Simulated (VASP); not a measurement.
## Zr3TiV6N6O4: single point with r2SCAN

Zr3TiV6N6O4:

```
N O Ti V Zr
1.0
     2.07673    2.18577    4.24799
    -2.19714   -2.05267    4.24165
     6.67026   -4.49472    1.96555
N O Ti V Zr
6 4 1 6 3
Direct
  0.94293 0.76484 0.62403
  0.88286 0.24496 0.79289
  0.73946 0.73431 0.99696
  0.05155 0.25501 0.40140
  0.54978 0.75887 0.40539
  0.24304 0.23247 0.99287
  0.35327 0.77143 0.79428
  0.16173 0.73640 0.19322
  0.44415 0.25093 0.59203
  0.65491 0.23768 0.19972
  0.26322 0.53970 0.41971
  0.18540 0.99613 0.57300
  0.10021 0.52428 0.83229
  0.62267 0.01645 0.83320
  0.99077 0.98090 0.96187
  0.84119 0.96469 0.41468
  0.49773 0.46917 0.95722
  0.39726 0.00072 0.20121
  0.70867 0.49947 0.60318
  0.89492 0.49613 0.19831
```

- Program: VASP 6.6.1
- Task: single point
- Functional: r2SCAN
- Potentials or basis: VASP PAW PBE potentials, release 64 (N, O, Ti_sv, V_sv, Zr_sv)
- Cutoff: 520 eV
- k mesh: 3 × 3 × 2, shifted
- Occupations: gaussian, width 0.1 eV
- Spin: no spin polarisation
- Dipole correction: no
- Further INCAR settings: LREAL = Auto; ALGO = Normal; EDIFF = 1e-06; NBANDS = 106; ISYM = 0

- Pressure: 1.1 GPa
- Largest force: 0.140 eV/Å
- Band gap on the k mesh: zero (bands 90 and 91 overlap by 0.25 eV)

Forces on the atoms (eV/Å):
```
N    0.048 -0.066 -0.038
N   -0.051  0.038  0.063
N    0.032 -0.025 -0.053
N   -0.027 -0.007  0.010
N    0.003  0.015  0.001
N    0.031 -0.023 -0.038
O   -0.038  0.048  0.052
O   -0.042  0.035 -0.003
O    0.012  0.003  0.010
O    0.013 -0.014  0.013
Ti   0.040  0.089 -0.027
V    0.027 -0.017  0.070
V   -0.032  0.055 -0.104
V   -0.062  0.040 -0.099
V    0.078 -0.072  0.090
V   -0.064 -0.048 -0.027
V    0.029 -0.053  0.088
Zr   0.002  0.005  0.000
Zr  -0.017 -0.003  0.004
Zr   0.020  0.001 -0.013
```

Stress tensor (GPa, compression positive):
```
 1.04  0.03 -0.02
 0.03  0.96  0.01
-0.02  0.01  1.22
```

Levels at points of the mesh, in eV from the Fermi level:
```csv
k point,band 87,band 88,band 89,band 90,band 91,band 92,band 93,band 94
"(0.00, 0.00, 0.25)",-0.86,-0.42,-0.31,-0.13,0.30,0.43,0.53,0.68
```

It took 28 min on 1 thread of Intel(R) Xeon(R) Platinum 8259CL CPU @ 2.50GHz (Skylake/Cascade Lake) (shared host), peak memory 0.41 GiB.

Caveat: the k points lie up to 0.44 Å⁻¹ apart; the PAW data sets were made with another functional, which shifts forces and pressure a little; the run has no spin polarisation. With open d or f shells a metallic result of r2SCAN can be an artefact of self-interaction; +U or a hybrid may open a gap.
